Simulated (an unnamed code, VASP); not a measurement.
# LiHF2 in VASP and in the unnamed code

Contents of INCAR:

```
PREC = Accurate
ENCUT = 520
EDIFF = 1E-6
ISMEAR = -1
SIGMA = 0.03
LREAL = F
LASPH = T
NELM = 100
ALGO = Normal
ISIF = 2
LWAVE = F
LCHARG = F
GGA = CA
NBANDS = 17
```

Contents of KPOINTS:

```
Automatic mesh
0
Gamma
  8 8 8
```

The input POSCAR:

```
LiHF2
1.0
    1.4669835874      0.8469633691      4.3666887241
   -1.4669835874      0.8469633691      4.3666887241
    0.0000000000     -1.6939267382      4.3666887241
Li H F
1 1 2
Direct
    0.0000000000      0.0000000000      0.0000000000
    0.4869952820      0.4869952820      0.4869952820
    0.4263065980      0.4263065980      0.4263065980
    0.5866981200      0.5866981200      0.5866981200
```

Input for the unnamed code:

```yaml
crystal:
  lattice:
    - [1.4669835874, 0.8469633691, 4.3666887241]
    - [-1.4669835874, 0.8469633691, 4.3666887241]
    - [0.0, -1.6939267382, 4.3666887241]
  atoms:
    - { symbol: Li, position: [0.0, 0.0, 0.0] }
    - { symbol: H, position: [0.486995282, 0.486995282, 0.486995282] }
    - { symbol: F, position: [0.426306598, 0.426306598, 0.426306598] }
    - { symbol: F, position: [0.58669812, 0.58669812, 0.58669812] }
kpoints:
  mp_grid: { grid: [8, 8, 8] }
scf:
  occupations: { method: fermi_dirac, width: 0.03 }
hamiltonian:
  xc: lda
  pseudopotentials: { kind: all_electron, lapw: { basis_error: 0.001 } }
output:
  forces: true
  stress: true
  eigenvalues: true
  populations: true
```

Change from the starting cell: shortest bond scaled by 0.7, LAPW.

Alike in both runs: task single point; functional LDA; k mesh 8 × 8 × 8; occupations fermi-dirac, width 0.03 eV; no spin polarisation.

|  | VASP | unnamed code |
| --- | --- | --- |
| version | VASP 6.6.1 | unnamed code |
| potentials or method | VASP PAW LDA potentials, release 64 (Li_sv, H, F), cutoff 520 eV | all-electron LAPW, scalar-relativistic |

|  | VASP | unnamed code | unnamed code less VASP |
| --- | --- | --- | --- |
| gap on the k mesh at the Fermi level (eV) | 7.29 | 7.29 | -0.003 |
| rms of the force components (eV/Å) | 7.788 | 6.903 | -0.8852 |

LDA's correlation is that of Perdew and Zunger in VASP and of Perdew and Wang (1992) in the unnamed code. Atom by atom the forces differ by 0.894 eV/Å (rms over components). The unnamed code ran all-electron here, and VASP with PAW potentials.

Noted on VASP's run: the cutoff is short for stress, so the pressure is rough.

Cost of the runs:

|  | VASP | unnamed code |
| --- | --- | --- |
| wall time | not given | 230 s |
| run on | 1 core | 1 thread |
| processor | Intel Xeon Platinum 8259CL (Skylake/Cascade Lake) | Arm Neoverse N1 |
| launch command | `mpirun -np 1 vasp_std > vasp.out` | `dft run input.yaml --threads 1 --pin off --max-ram 3072MiB --backend cpu --events-out ev --progress --plain --runs-dir out` |

Each run was timed once on a shared host, so it is rough. A time includes anything else that the run computed. The unnamed code was a development build.
